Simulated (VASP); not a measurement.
Input of a VASP 6.6.1 run:

Contents of INCAR:

```
PREC = Accurate
ENCUT = 600
EDIFF = 1E-7
ISMEAR = 0
SIGMA = 0.1
LREAL = F
LASPH = T
NELM = 100
ALGO = Normal
ISIF = 3
LWAVE = F
LCHARG = F
GGA = PE
IBRION = 2
NSW = 100
EDIFFG = -0.01
```

File KPOINTS:

```
Automatic mesh
0
Gamma
  10 10 10
```

File POSCAR:

```
In3H
1.0
    4.5299760447      0.0000000000      0.0000000000
    0.0000000000      4.5299760447      0.0000000000
    0.0000000000      0.0000000000      4.5299760447
In H
3 1
Direct
    0.0000000000      0.5000000000      0.5000000000
    0.5000000000      0.0000000000      0.5000000000
    0.5000000000      0.5000000000      0.0000000000
    0.0000000000      0.0000000000      0.0000000000
```

Potentials or basis: VASP PAW PBE potentials, release 64 (In_d, H).

Launch:

```bash
$ cat potpaw_PBE.64/In_d/POTCAR potpaw_PBE.64/H/POTCAR > POTCAR
$ mpirun -np 1 vasp_std > vasp.out
```

(1) Estimate the space group after relaxing (to 0.1 Å).

(2) Estimate the band gap on the k mesh.

Results:

(1) Pm-3m (No. 221).

(2) zero (bands 20 and 21 overlap by 3.21 eV).

Caveat: spin-orbit coupling is left out, which moves the levels of the heavy elements.

Timing: the PBE cell relaxation behind this (4 atoms in its input) took 4 min of wall time on one MPI rank of Intel Xeon 8481C. The host was shared with other jobs, which can slow a run.
